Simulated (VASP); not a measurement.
# KRe3 (Fm-3m) in VASP: a series of runs

KRe3 is run at these levels: PBE+D3(BJ); tasks: single point, relaxation of cell and atoms.

Program: VASP 6.6.1. These are calculated values, not measurements. Logs are shortened: lines on timing, memory, paths and dates and some standing lists are left out, and cuts for length are marked.

**1. The cell of the first run**

Symmetry: Fm-3m, No. 225, cubic system. The conventional cell has a = 6.351 Å, b = 6.351 Å, c = 6.351 Å, α = 90.00°, β = 90.00°, γ = 90.00°. Within 3.6 Å of K (site symmetry m-3m) lie 14 Re at 2.75 to 3.18 Å. Re (site symmetry m-3m) has 8 Re at 2.75 Å and 6 K at 3.18 Å within 3.6 Å. Within 3.6 Å of Re (site symmetry -43m) lie 4 K at 2.75 Å and 10 Re at 2.75 to 3.18 Å.

**2. Single point, PBE+D3(BJ)**

The input, INCAR:

```
ALGO = Normal
EDIFF = 1E-6
ENCUT = 600
GGA = PE
GGA_COMPAT = False
ISIF = 2
ISMEAR = 0
IVDW = 12
LASPH = True
LCHARG = True
LELF = True
LREAL = False
LVHAR = True
LWAVE = False
NBANDS = 23
NELM = 120
PREC = Accurate
SIGMA = 0.1
```

The input, KPOINTS:

```
k-points
0
Gamma
  5 5 5
```

The input, POSCAR:

```
KRe3
1.0
    0.0000000000      3.1753043391      3.1753043391
    3.1753043391      0.0000000000      3.1753043391
    3.1753043391      3.1753043391      0.0000000000
K Re
1 3
Direct
    0.0000000000      0.0000000000      0.0000000000
    0.5000000000      0.5000000000      0.5000000000
    0.2500000000      0.2500000000      0.2500000000
    0.7500000000      0.7500000000      0.7500000000
```

Potentials or basis: VASP PAW PBE potentials, release 64 (K_sv, Re).

The run is started by

```console
> cat potpaw_PBE.64/K_sv/POTCAR potpaw_PBE.64/Re/POTCAR > POTCAR
> mpirun -np 1 vasp_std > vasp.out
```

OUTCAR:

```text
EDIFF = 1E-6
   ENCUT = 600
   GGA = PE
   ISIF = 2
   ISMEAR = 0
   IVDW = 12
   LASPH = True
   LREAL = False
   NELM = 120
   PREC = Accurate
 IVDW          = 12

 ion  position               nearest neighbor table
   1  0.000  0.000  0.000-   4 2.75   4 2.75   4 2.75   3 2.75   4 2.75   3 2.75   3 2.75   3 2.75
                             2 3.18   2 3.18   2 3.18   2 3.18   2 3.18   2 3.18
   2  0.500  0.500  0.500-   3 2.75   3 2.75   3 2.75   3 2.75   4 2.75   4 2.75   4 2.75   4 2.75
                             1 3.18   1 3.18   1 3.18   1 3.18   1 3.18   1 3.18
   3  0.250  0.250  0.250-   1 2.75   1 2.75   1 2.75   1 2.75   2 2.75   2 2.75   2 2.75   2 2.75
                             4 3.18   4 3.18   4 3.18   4 3.18   4 3.18   4 3.18
   4  0.750  0.750  0.750-   2 2.75   2 2.75   2 2.75   1 2.75   2 2.75   1 2.75   1 2.75   1 2.75
                             3 3.18   3 3.18   3 3.18   3 3.18   3 3.18   3 3.18

  LATTYP: Found a face centered cubic cell.
 ALAT       =     6.3506086782

  Lattice vectors:

 A1 = (   0.0000000000,   3.1753043391,   3.1753043391)
 A2 = (   3.1753043391,   0.0000000000,   3.1753043391)
 A3 = (   3.1753043391,   3.1753043391,   0.0000000000)

Analysis of symmetry for initial positions (statically):
=====================================================================
 Subroutine PRICEL returns:
 Original cell was already a primitive cell.

 Routine SETGRP: Setting up the symmetry group for a
 face centered cubic supercell.

 Subroutine GETGRP returns: Found 48 space group operations
 (whereof 48 operations were pure point group operations)
 out of a pool of 48 trial point group operations.

The static configuration has the point symmetry O_h .

Analysis of symmetry for dynamics (positions and initial velocities):
=====================================================================
 Subroutine PRICEL returns:
 Original cell was already a primitive cell.

 Routine SETGRP: Setting up the symmetry group for a
 face centered cubic supercell.

 Subroutine GETGRP returns: Found 48 space group operations
 (whereof 48 operations were pure point group operations)
 out of a pool of 48 trial point group operations.

The dynamic configuration has the point symmetry O_h .

 Subroutine INISYM returns: Found 48 space group operations
 (whereof 48 operations are pure point group operations),
 and found     1 'primitive' translations

----------------------------------------------------------------------------------------

                                     Primitive cell

  volume of cell :      64.0304

  direct lattice vectors                    reciprocal lattice vectors
     0.000000000  3.175304339  3.175304339    -0.157465221  0.157465221  0.157465221
     3.175304339  0.000000000  3.175304339     0.157465221 -0.157465221  0.157465221
     3.175304339  3.175304339  0.000000000     0.157465221  0.157465221 -0.157465221

  length of vectors
     4.490558461  4.490558461  4.490558461     0.272737763  0.272737763  0.272737763

  position of ions in fractional coordinates (direct lattice)
     0.000000000  0.000000000  0.000000000
     0.500000000  0.500000000  0.500000000
     0.250000000  0.250000000  0.250000000
     0.750000000  0.750000000  0.750000000

  ion indices of the primitive-cell ions
   primitive index   ion index
                 1           1
                 2           2
                 3           3
                 4           4

----------------------------------------------------------------------------------------

 KPOINTS: k-points

Automatic generation of k-mesh.
 Grid dimensions read from file:
 generate k-points for:    5    5    5

 Generating k-lattice:

  Cartesian coordinates                     Fractional coordinates (reciprocal lattice)
    -0.031493044  0.031493044  0.031493044     0.200000000  0.000000000  0.000000000
     0.031493044 -0.031493044  0.031493044     0.000000000  0.200000000  0.000000000
     0.031493044  0.031493044 -0.031493044     0.000000000  0.000000000  0.200000000

  Length of vectors
     0.054547553  0.054547553  0.054547553

  Shift w.r.t. Gamma in fractional coordinates (k-lattice)
     0.000000000  0.000000000  0.000000000

 Subroutine IBZKPT returns following result:
 ===========================================

 Found     10 irreducible k-points:

 Following reciprocal coordinates:
            Coordinates               Weight
  0.000000  0.000000  0.000000      1.000000
  0.200000  0.000000  0.000000      8.000000
  0.400000  0.000000  0.000000      8.000000
  0.200000  0.200000  0.000000      6.000000
  0.400000  0.200000  0.000000     24.000000
 -0.400000  0.200000  0.000000     24.000000
 -0.200000  0.200000  0.000000     12.000000
  0.400000  0.400000  0.000000      6.000000
 -0.400000  0.400000  0.000000     12.000000
 -0.400000  0.400000  0.200000     24.000000
   k-points           NKPTS =     10   k-points in BZ     NKDIM =     10   number of bands    NBANDS=     23
   number of dos      NEDOS =    301   number of ions     NIONS =      4
   total plane-waves  NPLWV =  46656
   dimension x,y,z NGX =    36 NGY =   36 NGZ =   36
   dimension x,y,z NGXF=    72 NGYF=   72 NGZF=   72
   ions per type =               1   3
   NGX,Y,Z   is equivalent  to a cutoff of  13.33, 13.33, 13.33 a.u.
   NGXF,Y,Z  is equivalent  to a cutoff of  26.66, 26.66, 26.66 a.u.
 SYSTEM =  unknown system
   PREC   = accura    normal or accurate (medium, high low for compatibility)
   ISTART =      0    job   : 0-new  1-cont  2-samecut
   ICHARG =      2    charge: 1-file 2-atom 10-const
   ISPIN  =      1    spin polarized calculation?
   LNONCOLLINEAR =      F non collinear calculations
   LSORBIT =      F    spin-orbit coupling
   LASPH  =      T    aspherical Exc in radial PAW
   ENCUT  =  600.0 eV  44.10 Ry    6.64 a.u.   8.97  8.97  8.97*2*pi/ulx,y,z
   NELM   =    120;   NELMIN=  2; NELMDL= -5     # of ELM steps
   EDIFF  = 0.1E-05   stopping-criterion for ELM
   LREAL  =      F    real-space projection
   EDIFFG = 0.1E-04   stopping-criterion for IOM
   NSW    =      0    number of steps for IOM
   IBRION =     -1    ionic relax: 0-MD 1-quasi-New 2-CG
   NFREE  =      0    steps in history (QN), initial steepest desc. (CG)
   ISIF   =      2    stress and relaxation
   ISYM   =      2    0-nonsym 1-usesym 2-fastsym
   POTIM  = 0.5000    time-step for ionic-motion
   TEBEG  =    0.0;   TEEND  =   0.0 temperature during run
   PSTRESS=    0.0 pullay stress
   NELECT =      30.0000    total number of electrons
   NUPDOWN=      -1.0000    fix difference up-down
   EMIN   =  10.00;   EMAX   =-10.00  energy-range for DOS
   EFERMI =   0.00;   METHOD = LEGACY
   ISMEAR =     0;   SIGMA  =   0.10  broadening in eV -4-tet -1-fermi 0-gaus
   EFERMI_NEDOS =   21; number of points for ismear=-14 and -15
   IALGO  =     38    algorithm
   IMIX   =      4    mixing-type and parameters
     AMIX     =   0.40;   BMIX     =  1.00
     AMIX_MAG =   1.60;   BMIX_MAG =  1.00
  volume/ion in A,a.u.               =      16.01       108.02
  Fermi-wavevector in a.u.,A,eV,Ry     =   1.271510  2.402806 21.997063  1.616739
  Thomas-Fermi vector in A             =   2.404439
   LORBIT       =      0    0 simple, 1 ext, 2 COOP (PROOUT), +10 PAW based schemes
   GGA     = PE    functional components
   LHFCALC =     F    Hartree Fock is set to
   AEXX    =    0.0000 exact exchange contribution
   IVDW    =    12    specifies the selected vdW correction
   LEPSILON=     F    determine dielectric tensor
   LRPA    =     F    only Hartree local field effects (RPA)
 non-spin polarized calculation
 Gauss-broadening in eV      SIGMA  =   0.10
  energy-cutoff  :      600.00
  volume of cell :       64.03
 maximum number of plane-waves:      2156
   NGX = 17   NGY = 17   NGZ = 17

 number of electron      30.0000001 magnetization

 Free energy of the ion-electron system (eV)
  ---------------------------------------------------
  ext. energy  EPLUGINS =         0.00000000
  ---------------------------------------------------
  free energy    TOTEN  =       -31.92205479 eV

  energy without entropy =      -31.90031092  energy(sigma->0) =      -31.91118286

 E-fermi :   6.1853     XC(G=0): -12.7469

 val. band max:        6.1676800693   @ k =  -0.4000   0.4000   0.0000
 cond. band min:       6.2256944333   @ k =  -0.2000   0.2000   0.0000
 fundamental gap:      0.0580143640
 Fermi energy:         6.1852836356

 k-point     1 :       0.0000    0.0000    0.0000
  band No.  band energies     occupation
      1     -23.2915      2.00000
      2      -7.3157      2.00000
      3      -7.3157      2.00000
      4      -7.3157      2.00000
      5      -1.3522      2.00000
      6       1.4521      2.00000
[... 15 lines left out ...]
     22      13.2356      0.00000
     23      13.2356      0.00000

 k-point     2 :       0.2000    0.0000    0.0000
  band No.  band energies     occupation
      1     -23.2808      2.00000
      2      -7.4148      2.00000
      3      -7.3168      2.00000
      4      -7.3168      2.00000
      5      -0.5610      2.00000
      6       1.9161      2.00000
[... 15 lines left out ...]
     22      12.6059      0.00000
     23      12.6060      0.00000

 k-point     3 :       0.4000    0.0000    0.0000
  band No.  band energies     occupation
      1     -23.2641      2.00000
      2      -7.5261      2.00000
      3      -7.3166      2.00000
      4      -7.3166      2.00000
      5       1.0773      2.00000
      6       2.7681      2.00000
[... 15 lines left out ...]
     22      11.9253      0.00000
     23      11.9253      0.00000

 k-point     4 :       0.2000    0.2000    0.0000
  band No.  band energies     occupation
      1     -23.2778      2.00000
      2      -7.4792      2.00000
      3      -7.2878      2.00000
      4      -7.2878      2.00000
      5      -0.3062      2.00000
      6       1.8800      2.00000
[... 15 lines left out ...]
     22      10.9639      0.00000
     23      12.1683      0.00000

 k-point     5 :       0.4000    0.2000    0.0000
  band No.  band energies     occupation
      1     -23.2641      2.00000
      2      -7.5209      2.00000
      3      -7.3094      2.00000
      4      -7.2802      2.00000
      5       0.9069      2.00000
      6       2.0320      2.00000
[... 15 lines left out ...]
     22      10.6598      0.00000
     23      11.5470      0.00000

 k-point     6 :      -0.4000    0.2000    0.0000
  band No.  band energies     occupation
      1     -23.2588      2.00000
      2      -7.4776      2.00000
      3      -7.3547      2.00000
      4      -7.3032      2.00000
      5       1.3546      2.00000
      6       2.0548      2.00000
[... 15 lines left out ...]
     22      10.5986      0.00000
     23      11.7143      0.00000

 k-point     7 :      -0.2000    0.2000    0.0000
  band No.  band energies     occupation
      1     -23.2688      2.00000
      2      -7.4781      2.00000
      3      -7.3267      2.00000
      4      -7.3076      2.00000
      5       0.3996      2.00000
      6       2.1900      2.00000
[... 15 lines left out ...]
     22       9.9201      0.00000
     23      13.1391      0.00000

 k-point     8 :       0.4000    0.4000    0.0000
  band No.  band energies     occupation
      1     -23.2586      2.00000
      2      -7.5659      2.00000
      3      -7.2456      2.00000
      4      -7.2456      2.00000
      5       1.1932      2.00000
      6       1.2484      2.00000
[... 15 lines left out ...]
     22       9.2916      0.00000
     23       9.9805      0.00000

 k-point     9 :      -0.4000    0.4000    0.0000
  band No.  band energies     occupation
      1     -23.2554      2.00000
      2      -7.5053      2.00000
      3      -7.3060      2.00000
      4      -7.2594      2.00000
      5       1.1628      2.00000
      6       1.3907      2.00000
[... 15 lines left out ...]
     22       9.6499      0.00000
     23      10.4941      0.00000

 k-point    10 :      -0.4000    0.4000    0.2000
  band No.  band energies     occupation
      1     -23.2567      2.00000
      2      -7.4679      2.00000
      3      -7.3467      2.00000
      4      -7.2819      2.00000
      5       1.3695      2.00000
      6       1.7233      2.00000
[... 15 lines left out ...]
     22       9.9446      0.00000
     23      10.6888      0.00000

------------------------ aborting loop because EDIFF is reached ----------------------------------------

 Edisp (eV)   -2.28096

 E8    (eV) :    -1.1632

  FORCE on cell =-STRESS in cart. coord.  units (eV):
  Direction    XX          YY          ZZ          XY          YZ          ZX
  --------------------------------------------------------------------------------------
  -------------------------------------------------------------------------------------
  Total       0.14333     0.14333     0.14333    -0.00000     0.00000    -0.00000
  in kB       3.58638     3.58638     3.58638    -0.00000     0.00000    -0.00000
  external pressure =        3.59 kB  Pullay stress =        0.00 kB

 VOLUME and BASIS-vectors are now :
 -----------------------------------------------------------------------------
  energy-cutoff  :      600.00
  volume of cell :       64.03
      direct lattice vectors                 reciprocal lattice vectors
     0.000000000  3.175304339  3.175304339    -0.157465221  0.157465221  0.157465221
     3.175304339  0.000000000  3.175304339     0.157465221 -0.157465221  0.157465221
     3.175304339  3.175304339  0.000000000     0.157465221  0.157465221 -0.157465221

 POSITION                                       TOTAL-FORCE (eV/Angst)
 -----------------------------------------------------------------------------------
      0.00000      0.00000      0.00000         0.000000      0.000000     -0.000000
      3.17530      3.17530      3.17530         0.000000      0.000000     -0.000000
      1.58765      1.58765      1.58765        -0.000000      0.000000     -0.000000
      4.76296      4.76296      4.76296         0.000000     -0.000000      0.000000
 -----------------------------------------------------------------------------------
    total drift:                               -0.000000      0.000000      0.000000

  FREE ENERGIE OF THE ION-ELECTRON SYSTEM (eV)
  ---------------------------------------------------
  free  energy   TOTEN  =       -34.2030182118 eV

  energy  without entropy=      -34.1812743391  energy(sigma->0) =      -34.19214628
```

Run time: 37 s. Hardware: 1 thread of Intel Xeon 8259CL, shared host; peak memory 0.21 GiB.

What came out:

| Property | Result |
| --- | --- |
| Free energy | -34.2030 eV |
| Pressure | 0.4 GPa |
| Band gap on the k mesh | zero (bands 15 and 16 overlap by 1.48 eV) |
| Dispersion energy per atom | -0.570 eV |

Caveat: spin-orbit coupling is left out, which moves the levels of the heavy elements.

**3. Relaxation of cell and atoms, PBE+D3(BJ)**

This run uses another cell than the first one, of 29.09 Å³/atom.

The input, INCAR:

```
SYSTEM = KRe3
PREC = Accurate ; ENCUT = 600
EDIFF = 1E-7 ; ISMEAR = 0
SIGMA = 0.1 ; LREAL = .False.
LASPH = .True. ; NELM = 120
ALGO = Normal ; ISIF = 3
LWAVE = .False. ; LCHARG = .False.
GGA = PE ; IVDW = 12
IBRION = 2 ; NSW = 80
EDIFFG = -0.01 ; GGA_COMPAT = .False.
NELMIN = 4
```

The input, KPOINTS:

```
regular mesh
0
Gamma
  5 5 5
  0 0 0
```

The input, POSCAR:

```
KRe3
1.0
    0.0000000000      3.8750000000      3.8750000000
    3.8750000000      0.0000000000      3.8750000000
    3.8750000000      3.8750000000      0.0000000000
K Re
1 3
Direct
    0.0000000000      0.0000000000      0.0000000000
    0.5000000000      0.5000000000      0.5000000000
    0.2500000000      0.2500000000      0.2500000000
    0.7500000000      0.7500000000      0.7500000000
```

Potentials or basis: VASP PAW PBE potentials, release 64 (K_sv, Re).

The run is started by

```console
> cat potpaw_PBE.64/K_sv/POTCAR potpaw_PBE.64/Re/POTCAR > POTCAR
> mpirun -np 1 vasp_std > vasp.out
```

It took 10 min on 1 thread of Intel Xeon 8259CL, shared host; peak memory 0.37 GiB.

It converged, with:

| Property | Result |
| --- | --- |
| Free energy | -34.2048 eV |
| Relaxed volume | 16.04 Å³/atom |
| Relaxed cell | a = 4.493 Å, b = 4.493 Å, c = 4.493 Å, α = 60.00°, β = 60.00°, γ = 60.00° |
| Space group after relaxing (to 0.1 Å) | Fm-3m (No. 225) |
| Energy gained by relaxing | 2028.3 meV/atom |
| Ionic steps | 7 |
| Pressure after relaxing | 0.0 GPa |
| Band gap on the k mesh | zero (bands 15 and 16 overlap by 1.48 eV) |
| Dispersion energy per atom | -0.569 eV |

The path:
| step | energy change (eV) | largest force (eV/Å) | pressure (GPa) | volume (Å³) |
| --- | --- | --- | --- | --- |
| 1 | 0.0000 | 0.0000 | -30.22 | 116.37 |
| 2 | -2.0808 | 0.0000 | 144.56 | 46.27 |
| 3 | -7.9853 | 0.0000 | -10.50 | 67.84 |
| 4 | -8.0943 | 0.0000 | -4.33 | 65.52 |
| 5 | -8.1133 | 0.0000 | 0.20 | 64.08 |
| 6 | -8.1132 | 0.0000 | -0.38 | 64.26 |
| 7 | -8.1133 | 0.0000 | 0.00 | 64.14 |

Final structure:
```
CELL_PARAMETERS angstrom
0.00000 3.17713 3.17713
3.17713 0.00000 3.17713
3.17713 3.17713 0.00000
ATOMIC_POSITIONS crystal
K 0.00000 0.00000 0.00000
Re 0.50000 0.50000 0.50000
Re 0.25000 0.25000 0.25000
Re 0.75000 0.75000 0.75000
```

Levels at points of the mesh, in eV from the Fermi level:
| k point | band 11 | band 12 | band 13 | band 14 | band 15 | band 16 | band 17 | band 18 |
| --- | --- | --- | --- | --- | --- | --- | --- | --- |
| (0.00, 0.00, 0.00) | -1.79 | -1.79 | -1.79 | 0.65 | 0.65 | 0.65 | 1.67 | 1.67 |

Caveat: the volume moved by over 15 % at a fixed basis, so the end points are rough; spin-orbit coupling is left out, which moves the levels of the heavy elements.

The gap in the log of VASP goes by the Fermi energy; the results here count the filled bands.